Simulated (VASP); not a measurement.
Runs of VASP 6.6.1 on FrCl. The structure is that of space group Pm-3m (No. 221), or close to it. The cells are those of the table. 

| cell | k mesh | gap on the mesh (eV) | pressure (GPa) |
| --- | --- | --- | --- |
| a = 4.264 Å, 2 atoms | 6 × 6 × 6 | 4.41 | 0.3 |
| a = 4.293 Å, 2 atoms | 4 × 4 × 4 | 4.34 | 0.0 |
| a = 4.293 Å, 2 atoms | 6 × 6 × 6 | 4.34 | 0.0 |
| a = 4.340 Å, 2 atoms | 4 × 4 × 4 | 4.23 | -0.4 |
| a = 4.569 Å, 2 atoms | 4 × 4 × 4 | (a) | (b) |

Alike in all rows: task single point; level PBE; potentials or basis VASP PAW PBE potentials, release 64 (Fr_sv, Cl); no spin polarisation; cutoff (eV) 500; smearing gaussian 0.05 eV.

Question: Fill in the values left out.

Answer: (a) 3.77; (b) -1.6.

Caveats: spin-orbit coupling is left out, which moves the levels of the heavy elements.

A k mesh can miss the band edges, and the runs leave out spin-orbit coupling on Fr.

Timing: 5 timed runs behind this (PBE single point; inputs of 2 atoms) took 14 to 24 s of wall time each (median 23 s), on one MPI rank of Intel Xeon 8259CL. Launch command: `mpirun -np 1 vasp_std > vasp.out`. The hosts were shared, so the times are rough.
